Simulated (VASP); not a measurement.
**Li8Nb8O25 (a cell with a defect): single point with PBE**

Li8Nb8O25 (a cell with a defect):

```
Li Nb O
1.0
     2.59495    1.49820    4.67222
    -5.18990    2.99639    9.34445
     0.00000   -5.99278    9.34445
Li Nb O
8 8 25
Direct
  0.77892 0.33496 0.35590
  0.22607 0.10499 0.10593
  0.71366 0.35943 0.85660
  0.20485 0.11746 0.60653
  0.69587 0.86480 0.35656
  0.20477 0.61248 0.10580
  0.70708 0.86432 0.87179
  0.31196 0.63495 0.62145
  0.03138 0.50308 0.49238
  0.49932 0.25027 0.24986
  0.98914 0.51006 0.99489
  0.49306 0.25597 0.75232
  0.98548 0.00781 0.50292
  0.48397 0.73741 0.26454
  0.99791 0.99857 0.00078
  0.48805 0.75424 0.74943
  0.27227 0.31821 0.44165
  0.64991 0.44360 0.11695
  0.88909 0.14654 0.31778
  0.38916 0.07261 0.39066
  0.78470 0.18548 0.07360
  0.15121 0.38457 0.18806
  0.28735 0.32444 0.93851
  0.67146 0.43298 0.63836
  0.89919 0.13170 0.82073
  0.39482 0.07017 0.89189
  0.77991 0.19459 0.57041
  0.13917 0.37531 0.69984
  0.28984 0.84303 0.43125
  0.65045 0.93638 0.13578
  0.87614 0.63462 0.32540
  0.23351 0.62456 0.47794
  0.78788 0.69318 0.06637
  0.14367 0.88233 0.19819
  0.28977 0.81849 0.94510
  0.63664 0.94492 0.63108
  0.90012 0.64209 0.80945
  0.38672 0.57152 0.89040
  0.68484 0.69637 0.57951
  0.11752 0.89249 0.70166
  0.48068 0.53518 0.31340
```

* Program: VASP 6.6.1
* Task: single point
* Functional: PBE
* Potentials or basis: VASP PAW PBE potentials, release 64 (Li_sv, Nb_sv, O)
* Cutoff: 520 eV
* k mesh: 1 × 1 × 1, shifted
* Occupations: gaussian, width 0.01 eV
* Spin: collinear spin
* Fixed moment: 1 μB

```yaml
Largest_force: 0.039 eV/Å
Net_moment: 1.00 μB per cell
Site_moments: Li -0.00, +0.00 (each value once); Nb -0.00, +0.00, -0.01 (each value once); O +0.00, +0.04, -0.00, +0.01, +0.36, +0.43 (each value once) μB
Valence_electrons_inside_the_program's_atomic_spheres: Li 2.09, 2.06, 2.07, 2.08 (each value once); Nb 10.37, 10.46, 10.44, 10.43, 10.48, 10.40, 10.47 (each value once); O 5.08, 5.07, 5.09, 5.06, 5.00, 4.98 (each value once)
```

Forces in eV/Å, atoms in the order of the input:
```
Li  -0.002 -0.003  0.002
Li  -0.007  0.005  0.000
Li  -0.005 -0.001 -0.003
Li   0.004  0.006 -0.008
Li  -0.003 -0.007 -0.002
Li  -0.005  0.003 -0.001
Li  -0.005  0.001 -0.006
Li  -0.001 -0.010  0.004
Nb  -0.016 -0.002 -0.012
Nb   0.014  0.013  0.023
Nb   0.013  0.000  0.033
Nb   0.023 -0.005  0.027
Nb   0.003  0.010  0.027
Nb   0.008  0.034  0.016
Nb   0.010  0.000  0.036
Nb   0.012 -0.024  0.019
O   -0.011  0.010  0.004
O    0.008  0.004 -0.005
O    0.001 -0.012 -0.011
O   -0.012 -0.012 -0.014
O    0.003 -0.012 -0.007
O    0.001  0.013 -0.014
O   -0.004  0.018 -0.006
O    0.012 -0.009  0.000
O   -0.012  0.002 -0.017
O   -0.017  0.005  0.000
O    0.005 -0.019 -0.004
O   -0.002  0.009 -0.009
O   -0.008  0.008 -0.007
O    0.005  0.003 -0.009
O    0.004 -0.013  0.001
O   -0.001 -0.011  0.017
O    0.009 -0.017 -0.012
O   -0.008  0.005 -0.009
O   -0.009  0.008 -0.007
O    0.009 -0.007 -0.005
O   -0.017 -0.007 -0.020
O   -0.008  0.019 -0.006
O    0.001 -0.016 -0.007
O    0.008  0.007 -0.007
O   -0.004  0.004 -0.004
```

It took 10 min on 1 thread of Intel(R) Xeon(R) Platinum 8259CL CPU @ 2.50GHz (Skylake/Cascade Lake) (shared host), peak memory 0.89 GiB.

Caveat: the k points lie up to 1.14 Å⁻¹ apart, too coarse for converged energies, forces and pressures; the cell carries a net charge on a neutralising background, which shifts energy and pressure; the total moment is fixed, so each spin has its own Fermi level and the state may be an excited one.
